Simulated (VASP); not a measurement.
# TiO (F-43m) in VASP: a series of runs

TiO is run at these levels: r2SCAN; tasks: single point, relaxation of cell and atoms.

Everything below comes from runs of VASP 6.6.1. Logs are shortened: lines on timing, memory, paths and dates and some standing lists are left out, and cuts for length are marked.

## 1. The cell of the first run

The structure is cubic, space group F-43m (No. 216). The conventional cell has a = 4.608 Å, b = 4.608 Å, c = 4.608 Å, α = 90.00°, β = 90.00°, γ = 90.00°. Within 2.6 Å of Ti (site symmetry -43m) lie 4 O at 2.00 Å. Within 2.6 Å of O (site symmetry -43m) lie 4 Ti at 2.00 Å.

## 2. Single point, r2SCAN, collinear spin

Input file POSCAR:

```
TiO
1.0
    0.0000000000      2.3038893427      2.3038893427
    2.3038893427      0.0000000000      2.3038893427
    2.3038893427      2.3038893427      0.0000000000
Ti O
1 1
Direct
    0.0000000000      0.0000000000      0.0000000000
    0.2500000000      0.2500000000      0.2500000000
```

Input file INCAR.step1:

```
PREC = Accurate
ENCUT = 1480
ISMEAR = 0
SIGMA = 0.1
LREAL = F
LASPH = T
NELM = 200
ISPIN = 2
MAGMOM = 0.14 0
LMAXMIX = 4
NBANDS = 20
GGA = PE
ALGO = Normal
EDIFF = 1E-5
LWAVE = T
LCHARG = F
GGA_COMPAT = F
```

Input file INCAR.step2:

```
PREC = Accurate
ENCUT = 1480
EDIFF = 1E-6
ISMEAR = 0
SIGMA = 0.1
LREAL = F
LASPH = T
NELM = 200
ALGO = Normal
ISIF = 2
LWAVE = F
LCHARG = T
ISPIN = 2
MAGMOM = 0.14 0
LORBIT = 11
LMAXMIX = 4
METAGGA = R2SCAN
LMIXTAU = T
LELF = T
LVHAR = T
NBANDS = 20
ISTART = 1
GGA_COMPAT = F
```

Input file KPOINTS:

```
regular mesh
0
Gamma
  8 8 8
```

Potentials or basis: VASP PAW PBE potentials, release 64 (Ti_sv, O_h).

Run with:

```console
> cat potpaw_PBE.64/Ti_sv/POTCAR potpaw_PBE.64/O_h/POTCAR > POTCAR
> cp INCAR.step1 INCAR
> mpirun -np 1 vasp_std > vasp.out
> cp INCAR.step2 INCAR
> mpirun -np 1 vasp_std > vasp.out
```

OUTCAR:

```text
PREC = Accurate
   ENCUT = 1480
   EDIFF = 1E-6
   ISMEAR = 0
   LREAL = F
   LASPH = T
   NELM = 200
   ISIF = 2
   ISPIN = 2
   LORBIT = 11
   METAGGA = R2SCAN
   ISTART = 1

 ion  position               nearest neighbor table
   1  0.000  0.000  0.000-   2 2.00   2 2.00   2 2.00   2 2.00
   2  0.250  0.250  0.250-   1 2.00   1 2.00   1 2.00   1 2.00

  LATTYP: Found a face centered cubic cell.
 ALAT       =     4.6077786854

  Lattice vectors:

 A1 = (   0.0000000000,   2.3038893427,   2.3038893427)
 A2 = (   2.3038893427,   0.0000000000,   2.3038893427)
 A3 = (   2.3038893427,   2.3038893427,   0.0000000000)

Analysis of symmetry for initial positions (statically):
=====================================================================
 Subroutine PRICEL returns:
 Original cell was already a primitive cell.

 Routine SETGRP: Setting up the symmetry group for a
 face centered cubic supercell.

 Subroutine GETGRP returns: Found 24 space group operations
 (whereof 24 operations were pure point group operations)
 out of a pool of 48 trial point group operations.

The static configuration has the point symmetry T_d .

Analysis of symmetry for dynamics (positions and initial velocities):
=====================================================================
 Subroutine PRICEL returns:
 Original cell was already a primitive cell.

 Routine SETGRP: Setting up the symmetry group for a
 face centered cubic supercell.

 Subroutine GETGRP returns: Found 24 space group operations
 (whereof 24 operations were pure point group operations)
 out of a pool of 48 trial point group operations.

The dynamic configuration has the point symmetry T_d .

Analysis of structural, dynamic, and magnetic symmetry:
=====================================================================
 Subroutine PRICEL returns:
 Original cell was already a primitive cell.

 Routine SETGRP: Setting up the symmetry group for a
 face centered cubic supercell.

 Subroutine GETGRP returns: Found 24 space group operations
 (whereof 24 operations were pure point group operations)
 out of a pool of 48 trial point group operations.

The overall configuration has the point symmetry T_d .

 Subroutine INISYM returns: Found 24 space group operations
 (whereof 24 operations are pure point group operations),
 and found     1 'primitive' translations

----------------------------------------------------------------------------------------

                                     Primitive cell

  volume of cell :      24.4577

  direct lattice vectors                    reciprocal lattice vectors
     0.000000000  2.303889343  2.303889343    -0.217024312  0.217024312  0.217024312
     2.303889343  0.000000000  2.303889343     0.217024312 -0.217024312  0.217024312
     2.303889343  2.303889343  0.000000000     0.217024312  0.217024312 -0.217024312

  length of vectors
     3.258191555  3.258191555  3.258191555     0.375897135  0.375897135  0.375897135

  position of ions in fractional coordinates (direct lattice)
     0.000000000  0.000000000  0.000000000
     0.250000000  0.250000000  0.250000000

  ion indices of the primitive-cell ions
   primitive index   ion index
                 1           1
                 2           2

----------------------------------------------------------------------------------------

 KPOINTS: regular mesh

Automatic generation of k-mesh.
 Grid dimensions read from file:
 generate k-points for:    8    8    8

 Generating k-lattice:

  Cartesian coordinates                     Fractional coordinates (reciprocal lattice)
    -0.027128039  0.027128039  0.027128039     0.125000000  0.000000000  0.000000000
     0.027128039 -0.027128039  0.027128039     0.000000000  0.125000000  0.000000000
     0.027128039  0.027128039 -0.027128039     0.000000000  0.000000000  0.125000000

  Length of vectors
     0.046987142  0.046987142  0.046987142

  Shift w.r.t. Gamma in fractional coordinates (k-lattice)
     0.000000000  0.000000000  0.000000000

 Subroutine IBZKPT returns following result:
 ===========================================

 Found     29 irreducible k-points:

 Following reciprocal coordinates:
            Coordinates               Weight
  0.000000  0.000000  0.000000      1.000000
  0.125000  0.000000  0.000000      8.000000
  0.250000  0.000000  0.000000      8.000000
  0.375000  0.000000  0.000000      8.000000
  0.500000  0.000000  0.000000      4.000000
  0.125000  0.125000  0.000000      6.000000
[... 16 lines left out ...]
  0.500000  0.250000  0.125000     48.000000
 -0.375000  0.250000  0.125000     24.000000
 [... further k-points ...]
   k-points           NKPTS =     29   k-points in BZ     NKDIM =     29   number of bands    NBANDS=     20
   number of dos      NEDOS =    301   number of ions     NIONS =      2
   total plane-waves  NPLWV =  74088
   dimension x,y,z NGX =    42 NGY =   42 NGZ =   42
   dimension x,y,z NGXF=    84 NGYF=   84 NGZF=   84
   ions per type =               1   1
   NGX,Y,Z   is equivalent  to a cutoff of  21.43, 21.43, 21.43 a.u.
   NGXF,Y,Z  is equivalent  to a cutoff of  42.86, 42.86, 42.86 a.u.
 SYSTEM =  unknown system
   PREC   = accura    normal or accurate (medium, high low for compatibility)
   ISTART =      1    job   : 0-new  1-cont  2-samecut
   ICHARG =      0    charge: 1-file 2-atom 10-const
   ISPIN  =      2    spin polarized calculation?
   LNONCOLLINEAR =      F non collinear calculations
   LSORBIT =      F    spin-orbit coupling
   LASPH  =      T    aspherical Exc in radial PAW
   ENCUT  = 1480.0 eV 108.78 Ry   10.43 a.u.  10.22 10.22 10.22*2*pi/ulx,y,z
   NELM   =    200;   NELMIN=  2; NELMDL=  0     # of ELM steps
   EDIFF  = 0.1E-05   stopping-criterion for ELM
   LREAL  =      F    real-space projection
   EDIFFG = 0.1E-04   stopping-criterion for IOM
   NSW    =      0    number of steps for IOM
   IBRION =     -1    ionic relax: 0-MD 1-quasi-New 2-CG
   NFREE  =      0    steps in history (QN), initial steepest desc. (CG)
   ISIF   =      2    stress and relaxation
   ISYM   =      2    0-nonsym 1-usesym 2-fastsym
   POTIM  = 0.5000    time-step for ionic-motion
   TEBEG  =    0.0;   TEEND  =   0.0 temperature during run
   PSTRESS=    0.0 pullay stress
   NELECT =      18.0000    total number of electrons
   NUPDOWN=      -1.0000    fix difference up-down
   EMIN   =  10.00;   EMAX   =-10.00  energy-range for DOS
   EFERMI =   0.00;   METHOD = LEGACY
   ISMEAR =     0;   SIGMA  =   0.10  broadening in eV -4-tet -1-fermi 0-gaus
   EFERMI_NEDOS =   21; number of points for ismear=-14 and -15
   IALGO  =     38    algorithm
   IMIX   =      4    mixing-type and parameters
     AMIX     =   0.40;   BMIX     =  1.00
     AMIX_MAG =   1.60;   BMIX_MAG =  1.00
  volume/ion in A,a.u.               =      12.23        82.52
  Fermi-wavevector in a.u.,A,eV,Ry     =   1.478067  2.793141 29.724394  2.184681
  Thomas-Fermi vector in A             =   2.592393
   LORBIT       =     11    0 simple, 1 ext, 2 COOP (PROOUT), +10 PAW based schemes
   METAGGA = R2SCAN    functional components
   LHFCALC =     F    Hartree Fock is set to
   AEXX    =    0.0000 exact exchange contribution
   IVDW    =     0    specifies the selected vdW correction
   LEPSILON=     F    determine dielectric tensor
   LRPA    =     F    only Hartree local field effects (RPA)
 spin polarized calculation
 Gauss-broadening in eV      SIGMA  =   0.10
  energy-cutoff  :     1480.00
  volume of cell :       24.46
 maximum number of plane-waves:      3180
 NGX is ok and might be reduce to    42
   NGX = 21   NGY = 21   NGZ = 21

 number of electron      17.9999999 magnetization      -0.2107330

 Free energy of the ion-electron system (eV)
  ---------------------------------------------------
  ext. energy  EPLUGINS =         0.00000000
  ---------------------------------------------------
  free energy    TOTEN  =       -23.66740945 eV

  energy without entropy =      -23.65813413  energy(sigma->0) =      -23.66277179

 E-fermi :   9.2593     XC(G=0): -12.1234

 val. band max:        9.2569456957   @ k =  -0.1250   0.1250   0.0000
 cond. band min:       9.3308364817   @ k =   0.5000   0.2500   0.1250
 fundamental gap:      0.0738907860
 Fermi energy:         9.2593112073

 spin component 1

 k-point     1 :       0.0000    0.0000    0.0000
  band No.  band energies     occupation
      1     -51.1201      1.00000
      2     -26.2319      1.00000
      3     -26.2319      1.00000
      4     -26.2318      1.00000
      5     -13.6144      1.00000
      6       1.4743      1.00000
[... 12 lines left out ...]
     19      29.4519      0.00000
     20      29.4519      0.00000
[... 507 lines left out ...]
 k-point    24 :      -0.3750    0.2500    0.1250
  band No.  band energies     occupation
      1     -51.0722      1.00000
      2     -26.5943      1.00000
      3     -26.3691      1.00000
      4     -26.3044      1.00000
      5     -12.9340      1.00000
      6       1.2590      1.00000
[... 12 lines left out ...]
     19      30.5841      0.00000
     20      32.1794      0.00000

 [... further k-points ...]

 spin component 2

 k-point     1 :       0.0000    0.0000    0.0000
  band No.  band energies     occupation
      1     -51.3844      1.00000
      2     -26.4970      1.00000
      3     -26.4970      1.00000
      4     -26.4970      1.00000
      5     -13.6104      1.00000
      6       1.4461      1.00000
[... 12 lines left out ...]
     19      29.3706      0.00000
     20      29.3706      0.00000
[... 507 lines left out ...]
 k-point    24 :      -0.3750    0.2500    0.1250
  band No.  band energies     occupation
      1     -51.3372      1.00000
      2     -26.8511      1.00000
      3     -26.6315      1.00000
      4     -26.5683      1.00000
      5     -12.9335      1.00000
      6       1.2266      1.00000
[... 12 lines left out ...]
     19      30.4009      0.00000
     20      32.0788      0.00000

 [... further k-points ...]

------------------------ aborting loop because EDIFF is reached ----------------------------------------

  FORCE on cell =-STRESS in cart. coord.  units (eV):
  Direction    XX          YY          ZZ          XY          YZ          ZX
  --------------------------------------------------------------------------------------
  -------------------------------------------------------------------------------------
  Total        0.1968319      0.1968319      0.1968319      0.0000000      0.0000000      0.0000000
  in kB       12.8941030     12.8941030     12.8941030      0.0000000      0.0000000      0.0000000
  external PRESSURE =      12.8941030 kB  Pullay stress =       0.0000000 kB

 VOLUME and BASIS-vectors are now :
 -----------------------------------------------------------------------------
  energy-cutoff  :     1480.00
  volume of cell :       24.46
      direct lattice vectors                 reciprocal lattice vectors
     0.000000000  2.303889343  2.303889343    -0.217024312  0.217024312  0.217024312
     2.303889343  0.000000000  2.303889343     0.217024312 -0.217024312  0.217024312
     2.303889343  2.303889343  0.000000000     0.217024312  0.217024312 -0.217024312

 POSITION                                       TOTAL-FORCE (eV/Angst)
 -----------------------------------------------------------------------------------
      0.00000      0.00000      0.00000         0.000000      0.000000      0.000000
      1.15194      1.15194      1.15194        -0.000000     -0.000000     -0.000000
 -----------------------------------------------------------------------------------
    total drift:                                0.000000      0.000000      0.000000

  FREE ENERGIE OF THE ION-ELECTRON SYSTEM (eV)
  ---------------------------------------------------
  free  energy   TOTEN  =       -23.6674094507 eV

  energy  without entropy=      -23.6581341310  energy(sigma->0) =      -23.66277179

 total charge

# of ion       s       p       d       tot
------------------------------------------
    1        2.160   6.179   1.922  10.261
    2        1.047   2.355   0.000   3.402
--------------------------------------------------
tot          3.207   8.534   1.922  13.664

 magnetization (x)

# of ion       s       p       d       tot
------------------------------------------
    1       -0.002   0.000  -0.196  -0.198
    2        0.001   0.007   0.000   0.007
--------------------------------------------------
tot         -0.001   0.007  -0.196  -0.190
```

Run time: 6.3 min. Hardware: 1 thread of Intel Xeon 6975P-C (Granite Rapids), shared host; peak memory 0.41 GiB.

Results:

| Quantity | Value |
| --- | --- |
| Free energy | -23.6674 eV |
| Pressure | 1.3 GPa |
| Net moment | -0.21 μB per cell |
| Site moments | Ti -0.20; O +0.01 μB |
| Valence electrons inside the program's atomic spheres | Ti 10.26; O 3.40 |

Caveat: a moment this small can come from the mesh or the smearing; the PAW data sets were made with another functional, which shifts forces and pressure a little; semilocal functionals often make such compounds metallic where correlation or magnetic order opens a gap, which also shifts bond lengths.

(Part 1 of 3 ends here.)
